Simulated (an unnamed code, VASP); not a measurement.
LuGe3O: VASP beside the unnamed code

```
Lu Ge O
1.0
     3.81391    0.00000    0.00000
     0.00000    3.81391    0.00000
     0.00000    0.00000    6.53080
Lu Ge O
1 3 1
Direct
  0.00000 0.00000 0.00000
  0.50000 0.50000 0.32062
  0.50000 0.50000 0.67938
  0.00000 0.00000 0.50000
  0.50000 0.50000 0.00000
```

Alike in both runs: task relaxation of cell and atoms; functional PBE; k mesh 4 × 4 × 4; occupations gaussian, width 0.1 eV; no spin polarisation.

|  | VASP | unnamed code |
| --- | --- | --- |
| version | VASP 6.6.1 | unnamed code |
| potentials or method | VASP PAW PBE potentials, release 64 (Lu, Ge_d, O_h) | scalar-relativistic, plane waves, PAW |
| plane-wave cutoff (eV) | 1340 | 420 |
| valence electrons in the cell | 73 | 73 |

```csv
,VASP,unnamed code,unnamed code less VASP
"gap on the k mesh at the Fermi level, each at its own relaxed structure (eV)",none,none,-
relaxed volume (Å³/atom),18.80,18.45,-0.350
relaxed length of the cell vector where the two differ most in proportion (Å),9.514,9.069,-0.4449
```

A gap of «none» marks a metal or a gap that the smearing closes.

The k mesh is coarse, so the values compare programs but aren't converged. Spin-orbit coupling is off throughout.

Time and hardware:

|  | VASP | unnamed code |
| --- | --- | --- |
| wall time | not given | 109 s |
| run on | 1 core | 1 thread |
| processor | Intel Xeon Platinum 8488C (Sapphire Rapids) | Arm Neoverse V1 |
| launch command | `mpirun -np 1 vasp_std > vasp.out` | `dft run input.yaml --threads 1 --pin off --max-ram 2560MiB --backend cpu --events-out ev --progress --plain --runs-dir out` |

Each run was timed once on a shared host, so it is rough. The unnamed code's time covers its whole relaxation, of 16 steps. The unnamed code was a development build.
